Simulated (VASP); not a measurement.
A run of VASP 6.6.1:

File INCAR:

```
SYSTEM = Ru
PREC = Accurate
ENCUT = 500
EDIFF = 1E-7
ISMEAR = -1
SIGMA = 0.05
LREAL = .FALSE.
LASPH = .TRUE.
NELM = 120
ALGO = Normal
ISIF = 3
LWAVE = .FALSE.
LCHARG = .FALSE.
GGA = PE
IBRION = 2
NSW = 60
EDIFFG = -0.005
GGA_COMPAT = .FALSE.
NELMIN = 4
```

The input KPOINTS:

```
regular mesh
0
G
  20 20 20
  0 0 0
```

File POSCAR:

```
Ru
1.0
   -1.5098609582      1.5098609582      1.5098609582
    1.5098609582     -1.5098609582      1.5098609582
    1.5098609582      1.5098609582     -1.5098609582
Ru
1
Direct
    0.0000000000      0.0000000000      0.0000000000
```

Potentials or basis: VASP PAW PBE potentials, release 64 (Ru_pv).

Run with:

```console
$ cat potpaw_PBE.64/Ru_pv/POTCAR > POTCAR
$ mpirun -np 1 vasp_std > vasp.out
```

Hardware: 1 thread of Intel Xeon 8481C, with other jobs on the host.

Question: Estimate the wall time of this run.

Answer: Run time: 4.1 min on 1 thread of Intel Xeon 8481C, with other jobs on the host, peak memory 0.17 GiB. Counts: scf iterations 85, k points 256, ion steps 16.
